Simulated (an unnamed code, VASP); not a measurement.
Si in VASP and in the unnamed code

```
Si
1.0
     0.00000    2.72199    2.72199
     2.72199    0.00000    2.72199
     2.72199    2.72199    0.00000
Si
2
Direct
  0.00000 0.00000 0.00000
  0.25000 0.25000 0.25000
```

Alike in both runs: functional r2SCAN; k mesh 10 × 10 × 10; occupations gaussian, width 0.02 eV; no spin polarisation.

The unnamed code relaxed the structure, and its values are those at the end. VASP's run is a single point on that final structure, the one shown.

```csv
,VASP,unnamed code
version,VASP 6.6.1,unnamed code
potentials or method,"VASP PAW PBE potentials, release 64 (Si)","scalar-relativistic, plane waves, PAW"
plane-wave cutoff (eV),550,500
valence electrons in the cell,8,8
```

VASP gave:

```
gap on the k mesh at the Fermi level (eV) : 0.79
least direct gap on the mesh (eV)         : 2.76
pressure (GPa)                            : -0.2
```

Q: Which values does the unnamed code return?

A: gap on the k mesh at the Fermi level (eV): 0.78; least direct gap on the mesh (eV): 2.74; pressure (GPa): 0.0.

VASP's potentials were made for PBE, not for r2SCAN.

Run times:

|  | VASP | unnamed code |
| --- | --- | --- |
| wall time | not given | 2.2 s |
| run on | 1 core | 4 threads |
| processor | Intel Xeon Platinum 8375C (Ice Lake) | Intel Xeon 6975P-C (Granite Rapids) |
| launch command | `mpirun -np 1 vasp_std > vasp.out` | `dft run input.yaml --threads 4 --pin off --max-ram 10240MiB --backend cpu --events-out ev --progress --plain --runs-dir out` |

Each time is that of a single run on a shared host, so it is rough. The unnamed code's time covers its whole relaxation, of 4 steps. The unnamed code was a development build.
